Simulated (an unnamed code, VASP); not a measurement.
## Two plane-wave programs on AlN

```
CELL_PARAMETERS angstrom
3.08200 0.00000 0.00000
-1.54100 2.66909 0.00000
0.00000 0.00000 28.00000
ATOMIC_POSITIONS crystal
Al 0.33333 0.66667 0.50255
N 0.66667 0.33333 0.49745
```

Alike in both runs: task single point; functional PBE; k mesh 9 × 9 × 1; occupations gaussian, width 0.02 eV; no spin polarisation.

|  | VASP | unnamed code |
| --- | --- | --- |
| version | VASP 6.6.1 | unnamed code |
| potentials or method | VASP PAW PBE potentials, release 64 (Al, N), cutoff 520 eV | scalar-relativistic, plane waves, PAW |
| valence electrons in the cell | 8 | 8 |

```tsv
	VASP	unnamed code	unnamed code less VASP
gap on the k mesh at the Fermi level (eV)	2.82	2.82	-0.001
least direct gap on the mesh (eV)	3.43	3.43	-0.002
rms of the force components (eV/Å)	0.455	0.451	-0.0041
```

Atom by atom the forces differ by 0.004 eV/Å (rms over components). With one functional, cell and mesh, what is left measures potentials, basis and numerics.

How long it took:

|  | VASP | unnamed code |
| --- | --- | --- |
| wall time | not given | 3.3 s |
| run on | 1 core | 1 thread |
| processor | Intel Xeon Platinum 8375C (Ice Lake) | Arm Neoverse V2 |
| launch command | `mpirun -np 1 vasp_std > vasp.out` | `dft run input.yaml --threads 1 --pin off --max-ram 3072MiB --backend cpu --events-out ev --progress --plain --runs-dir out` |

Each time is that of a single run on a host shared with other jobs, which can slow it. A time includes anything else that the run computed. The unnamed code was a development build.
